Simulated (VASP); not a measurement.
# SnO2 (P4_2/mnm) in VASP: notebook

Aim: see how the results for SnO2 move with the level of theory and the settings. Levels: PBEsol+D3(BJ), r2SCAN, r2SCAN50. Tasks: single point, relaxation of cell and atoms.

Program: VASP 6.6.1. These are calculated values, not measurements. Logs are shortened: lines on timing, memory, paths and dates and some standing lists are left out, and cuts for length are marked.

### 1 The cell of the first run

The structure is tetragonal, space group P4_2/mnm (No. 136). The conventional cell has a = 4.744 Å, b = 4.744 Å, c = 3.204 Å, α = 90.00°, β = 90.00°, γ = 90.00°. Sn (site symmetry mmm) has 6 O at 2.05 to 2.06 Å within 2.7 Å. O (site symmetry m2m) has 3 Sn at 2.05 to 2.06 Å and 1 O at 2.60 Å within 2.7 Å.

### 2 Single point, PBEsol+D3(BJ)

INCAR

```
ALGO     = Normal         # electronic algorithm
EDIFF    = 1E-6           # SCF threshold, eV
ENCUT    = 520            # plane-wave cutoff, eV
GGA      = PS             # functional
ISIF     = 2              # what is computed and relaxed
ISMEAR   = -1             # smearing method
IVDW     = 12             # dispersion correction
LASPH    = True           # aspherical terms in the spheres
LCHARG   = True           # write CHGCAR
LELF     = True           # ELF
LREAL    = False          # projectors in reciprocal space
LVHAR    = True         
LWAVE    = False          # write WAVECAR
NBANDS   = 35             # bands
NELM     = 100            # most SCF steps
PREC     = Accurate       # precision mode
SIGMA    = 0.05           # smearing width, eV
```

KPOINTS

```
k-points
0
Gamma
  6 6 8
```

POSCAR

```
SnO2
1.0
    4.7437576422      0.0000000000      0.0000000000
    0.0000000000      4.7437576422      0.0000000000
    0.0000000000      0.0000000000      3.2036623502
Sn O
2 4
Direct
    0.5000000000      0.5000000000      0.5000000000
    0.0000000000      0.0000000000      0.0000000000
    0.8060505241      0.1939494759      0.5000000000
    0.6939494759      0.6939494759      0.0000000000
    0.1939494759      0.8060505241      0.5000000000
    0.3060505241      0.3060505241      0.0000000000
```

Potentials or basis: VASP PAW PBE potentials, release 64 (Sn_d, O).

Started as:

```bash
$ cat potpaw_PBE.64/Sn_d/POTCAR potpaw_PBE.64/O/POTCAR > POTCAR
$ mpirun -np 1 vasp_std > vasp.out
```

OUTCAR:

```text
EDIFF = 1E-6
   ENCUT = 520
   GGA = PS
   ISIF = 2
   ISMEAR = -1
   IVDW = 12
   LASPH = True
   LREAL = False
   NELM = 100
   PREC = Accurate
 IVDW          = 12

 ion  position               nearest neighbor table
   1  0.500  0.500  0.500-   3 2.05   5 2.05   4 2.06   6 2.06   4 2.06   6 2.06   2 3.72   2 3.72
                             2 3.72   2 3.72   2 3.72   2 3.72   2 3.72   2 3.72
   2  0.000  0.000  0.000-   4 2.05   6 2.05   5 2.06   3 2.06   3 2.06   5 2.06   1 3.72   1 3.72
                             1 3.72   1 3.72   1 3.72   1 3.72   1 3.72   1 3.72
   3  0.806  0.194  0.500-   1 2.05   2 2.06   2 2.06
   4  0.694  0.694  0.000-   2 2.05   1 2.06   1 2.06
   5  0.194  0.806  0.500-   1 2.05   2 2.06   2 2.06
   6  0.306  0.306  0.000-   2 2.05   1 2.06   1 2.06

  LATTYP: Found a simple tetragonal cell.
 ALAT       =     4.7437576422
 C/A-ratio  =     0.6753427540

  Lattice vectors:

 A1 = (   4.7437576422,   0.0000000000,   0.0000000000)
 A2 = (   0.0000000000,   4.7437576422,   0.0000000000)
 A3 = (   0.0000000000,   0.0000000000,   3.2036623502)

Analysis of symmetry for initial positions (statically):
=====================================================================
 Subroutine PRICEL returns:
 Original cell was already a primitive cell.

 Routine SETGRP: Setting up the symmetry group for a
 simple tetragonal supercell.

 Subroutine GETGRP returns: Found 16 space group operations
 (whereof  8 operations were pure point group operations)
 out of a pool of 16 trial point group operations.

The static configuration has the point symmetry D_2h.
 The point group associated with its full space group is D_4h.

Analysis of symmetry for dynamics (positions and initial velocities):
=====================================================================
 Subroutine PRICEL returns:
 Original cell was already a primitive cell.

 Routine SETGRP: Setting up the symmetry group for a
 simple tetragonal supercell.

 Subroutine GETGRP returns: Found 16 space group operations
 (whereof  8 operations were pure point group operations)
 out of a pool of 16 trial point group operations.

The dynamic configuration has the point symmetry D_2h.
 The point group associated with its full space group is D_4h.

 Subroutine INISYM returns: Found 16 space group operations
 (whereof  8 operations are pure point group operations),
 and found     1 'primitive' translations

----------------------------------------------------------------------------------------

                                     Primitive cell
[... 104 lines left out ...]
   NFREE  =      0    steps in history (QN), initial steepest desc. (CG)
   ISIF   =      2    stress and relaxation
   ISYM   =      2    0-nonsym 1-usesym 2-fastsym
   POTIM  = 0.5000    time-step for ionic-motion
   TEBEG  =    0.0;   TEEND  =   0.0 temperature during run
   PSTRESS=    0.0 pullay stress
   NELECT =      52.0000    total number of electrons
   NUPDOWN=      -1.0000    fix difference up-down
   EMIN   =  10.00;   EMAX   =-10.00  energy-range for DOS
   EFERMI =   0.00;   METHOD = LEGACY
   ISMEAR =    -1;   SIGMA  =   0.05  broadening in eV -4-tet -1-fermi 0-gaus
   EFERMI_NEDOS =   21; number of points for ismear=-14 and -15
   IALGO  =     38    algorithm
   IMIX   =      4    mixing-type and parameters
     AMIX     =   0.40;   BMIX     =  1.00
     AMIX_MAG =   1.60;   BMIX_MAG =  1.00
  volume/ion in A,a.u.               =      12.02        81.08
  Fermi-wavevector in a.u.,A,eV,Ry     =   1.468178  2.774454 29.327991  2.155547
  Thomas-Fermi vector in A             =   2.583707
   LORBIT       =      0    0 simple, 1 ext, 2 COOP (PROOUT), +10 PAW based schemes
   GGA     = PS    functional components
   LHFCALC =     F    Hartree Fock is set to
   AEXX    =    0.0000 exact exchange contribution
   IVDW    =    12    specifies the selected vdW correction
   LEPSILON=     F    determine dielectric tensor
   LRPA    =     F    only Hartree local field effects (RPA)
 non-spin polarized calculation
  energy-cutoff  :      520.00
  volume of cell :       72.09
 maximum number of plane-waves:      1992
 NGX is ok and might be reduce to    36

 number of electron      51.9999998 magnetization

 Free energy of the ion-electron system (eV)
  ---------------------------------------------------
  ext. energy  EPLUGINS =         0.00000000
  ---------------------------------------------------
  free energy    TOTEN  =       -39.65711042 eV

  energy without entropy =      -39.65711013  energy(sigma->0) =      -39.65711027

 E-fermi :   6.4681     XC(G=0): -11.4980

 val. band max:        5.9324936706   @ k =   0.0000   0.0000   0.0000
 cond. band min:       6.9823197592   @ k =   0.0000   0.0000   0.0000
 fundamental gap:      1.0498260886
 Fermi energy:         6.4680886671

 k-point     1 :       0.0000    0.0000    0.0000
  band No.  band energies     occupation
      1     -15.0944      2.00000
      2     -14.3089      2.00000
      3     -14.0520      2.00000
      4     -14.0267      2.00000
      5     -14.0267      2.00000
      6     -13.9640      2.00000
[... 901 lines left out ...]
     34      18.1484      0.00000
     35      18.3194      0.00000

 [... further k-points ...]

------------------------ aborting loop because EDIFF is reached ----------------------------------------

 Edisp (eV)   -1.15037

 E8    (eV) :    -0.7257

  FORCE on cell =-STRESS in cart. coord.  units (eV):
  Direction    XX          YY          ZZ          XY          YZ          ZX
  --------------------------------------------------------------------------------------
  -------------------------------------------------------------------------------------
  Total       0.24452     0.24452     0.39109     0.00000     0.00000     0.00000
  in kB       5.43422     5.43422     8.69144     0.00000     0.00000     0.00000
  external pressure =        6.52 kB  Pullay stress =        0.00 kB

 VOLUME and BASIS-vectors are now :
 -----------------------------------------------------------------------------
  energy-cutoff  :      520.00
  volume of cell :       72.09
      direct lattice vectors                 reciprocal lattice vectors
     4.743757642  0.000000000  0.000000000     0.210803349  0.000000000  0.000000000
     0.000000000  4.743757642  0.000000000     0.000000000  0.210803349  0.000000000
     0.000000000  0.000000000  3.203662350     0.000000000  0.000000000  0.312142757

 POSITION                                       TOTAL-FORCE (eV/Angst)
 -----------------------------------------------------------------------------------
      2.37188      2.37188      1.60183         0.000000      0.000000     -0.000000
      0.00000      0.00000      0.00000         0.000000      0.000000     -0.000000
      3.82371      0.92005      1.60183        -0.010488      0.010488      0.000000
      3.29193      3.29193      0.00000         0.010488      0.010488      0.000000
      0.92005      3.82371      1.60183         0.010488     -0.010488     -0.000000
      1.45183      1.45183      0.00000        -0.010488     -0.010488     -0.000000
 -----------------------------------------------------------------------------------
    total drift:                                0.000000      0.000000      0.000000

  FREE ENERGIE OF THE ION-ELECTRON SYSTEM (eV)
  ---------------------------------------------------
  free  energy   TOTEN  =       -40.8074835048 eV

  energy  without entropy=      -40.8074832180  energy(sigma->0) =      -40.80748336
```

stdout:

```text
POSCAR found type information on POSCAR SnO
 POSCAR found :  2 types and       6 ions
 scaLAPACK will be used
 -----------------------------------------------------------------------------
|                                                                             |
|                                                                             |
|     You enforced a specific xc type in the INCAR file but a different       |
|     I HOPE YOU KNOW WHAT YOU ARE DOING!                                     |
|                                                                             |
 -----------------------------------------------------------------------------

 LDA part: xc-table for (Slater+PW92), standard interpolation
 POSCAR, INCAR and KPOINTS ok, starting setup
 FFT: planning ... GRIDC
 FFT: planning ... GRID_SOFT
 FFT: planning ... GRID
 WAVECAR not read
 entering main loop
```

It took 38 s on 1 thread of Intel Xeon 6975P-C (Granite Rapids), shared host; peak memory 0.24 GiB.

What came out:

```
Free energy                : -40.8075 eV
Pressure                   : 0.7 GPa
Largest force              : 0.015 eV/Å
Band gap on the k mesh     : 1.05 eV
Dispersion energy per atom : -0.192 eV
```

Forces in eV/Å, atoms in the order of the input:
```
Sn   0.000  0.000  0.000
Sn   0.000  0.000  0.000
O   -0.010  0.010  0.000
O    0.010  0.010  0.000
O    0.010 -0.010  0.000
O   -0.010 -0.010  0.000
```

Caveat: the PAW data sets were made with another functional, which shifts forces and pressure a little; spin-orbit coupling is left out, which moves the levels of the heavy elements.

(Part 1 of 3 ends here.)
